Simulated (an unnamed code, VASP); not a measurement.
# SnO2: VASP beside the unnamed code

Contents of INCAR:

```
SYSTEM = SnO2
PREC = Accurate ; ENCUT = 520
EDIFF = 1E-6 ; ISMEAR = 0
SIGMA = 0.05 ; LREAL = .False.
LASPH = .True. ; NELM = 80
ALGO = Normal ; ISIF = 2
LWAVE = .False. ; LCHARG = .True.
GGA = PE ; LELF = .True.
LVHAR = .True. ; NBANDS = 35
```

File KPOINTS:

```
regular mesh
0
Gamma
  6 6 8
  0 0 0
```

Contents of POSCAR:

```
SnO2
1.0
    4.7528685914      0.0000000000      0.0000000000
    0.0000000000      4.7528820433      0.0000000000
    0.0000000000      0.0000000000      3.3407913329
Sn O
2 4
Direct
    0.5000000000      0.5000000000      0.5000000000
    0.0000000000      0.0000000000      0.0000000000
    0.3212190046      0.3212768970      0.0000000000
    0.8212190046      0.1787231030      0.5000000000
    0.1787809954      0.8212768970      0.5000000000
    0.6787809954      0.6787231030      0.0000000000
```

Input for the unnamed code:

```yaml
crystal:
  lattice:
    - [4.7528685914, 0.0, 0.0]
    - [0.0, 4.7528820433, 0.0]
    - [0.0, 0.0, 3.3407913329]
  atoms:
    - { symbol: Sn, position: [0.5, 0.5, 0.5] }
    - { symbol: Sn, position: [0.0, 0.0, 0.0] }
    - { symbol: O, position: [0.3212190046, 0.321276897, 0.0] }
    - { symbol: O, position: [0.8212190046, 0.178723103, 0.5] }
    - { symbol: O, position: [0.1787809954, 0.821276897, 0.5] }
    - { symbol: O, position: [0.6787809954, 0.678723103, 0.0] }
basis:
  ecutwfc: 520.0
kpoints:
  mp_grid: { grid: [6, 6, 8] }
hamiltonian:
  xc: pbe
  pseudopotentials: { kind: paw, paw: { folder: soft_1 } }
scf:
  occupations: { method: gaussian, width: 0.05 }
output:
  forces: true
  stress: true
  eigenvalues: true
```

Alike in both runs: task single point; functional PBE; k mesh 6 × 6 × 8; occupations gaussian, width 0.05 eV; no spin polarisation.

```csv
,VASP,unnamed code
version,VASP 6.6.1,unnamed code
potentials or method,"VASP PAW PBE potentials, release 64 (Sn_d, O)","scalar-relativistic, plane waves, PAW"
plane-wave cutoff (eV),520,520
valence electrons in the cell,52,52
```

|  | VASP | unnamed code | unnamed code less VASP |
| --- | --- | --- | --- |
| gap on the k mesh at the Fermi level (eV) | 0.66 | 0.67 | +0.013 |
| least direct gap on the mesh (eV) | 0.66 | 0.67 | +0.013 |
| pressure (GPa) | 2.8 | 2.1 | -0.63 |
| traceless stress, the component that is largest in VASP (GPa) | -3.59 | -4.02 | -0.423 |
| rms of the force components (eV/Å) | 1.019 | 1.002 | -0.0166 |

Atom by atom the forces differ by 0.017 eV/Å (rms over components).

Cost of the runs:

|  | VASP | unnamed code |
| --- | --- | --- |
| wall time | not given | 3 s |
| run on | 1 core | 2 threads |
| processor | Intel Xeon 6975P-C (Granite Rapids) | AMD EPYC 9R45 (Zen 5) |
| launch command | `mpirun -np 1 vasp_std > vasp.out` | `dft run input.yaml --threads 2 --pin off --max-ram 4096MiB --backend cpu --events-out ev --progress --plain --runs-dir out` |

Each time is that of a single run on a host shared with other jobs, which can slow it. A time includes anything else that the run computed. The unnamed code was a development build.
